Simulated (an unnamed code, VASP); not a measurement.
One calculation of Sr, two programs

```
Sr
1.0
    -2.47833    2.47833    2.47833
     2.47833   -2.47833    2.47833
     2.47833    2.47833   -2.47833
Sr
1
Direct
  0.00000 0.00000 0.00000
```

Alike in both runs: task single point; functional r2SCAN; k mesh 12 × 12 × 12; occupations gaussian, width 0.1 eV; no spin polarisation.

|  | VASP | unnamed code |
| --- | --- | --- |
| version | VASP 6.6.1 | unnamed code |
| potentials or method | VASP PAW PBE potentials, release 64 (Sr_sv) | scalar-relativistic, plane waves, PAW |
| plane-wave cutoff (eV) | 520 | 500 |
| valence electrons in the cell | 10 | 10 |

|  | VASP | unnamed code | unnamed code less VASP |
| --- | --- | --- | --- |
| gap on the k mesh at the Fermi level (eV) | none | none | - |
| pressure (GPa) | -0.8 | -0.8 | 0.00 |

VASP's potentials were made for PBE, not for r2SCAN. A gap of «none» marks a metal or a gap that the smearing closes.

Run times:

- unnamed code: 7.2 s of wall time on 1 thread (processor not recorded), started by `dft run input.yaml --threads 1 --pin off --max-ram 1331MiB --backend cpu --events-out ev --progress --plain --runs-dir out`.

Each run was timed once on a host shared with other jobs, which can slow it. A time includes anything else that the run computed. The unnamed code was a development build.
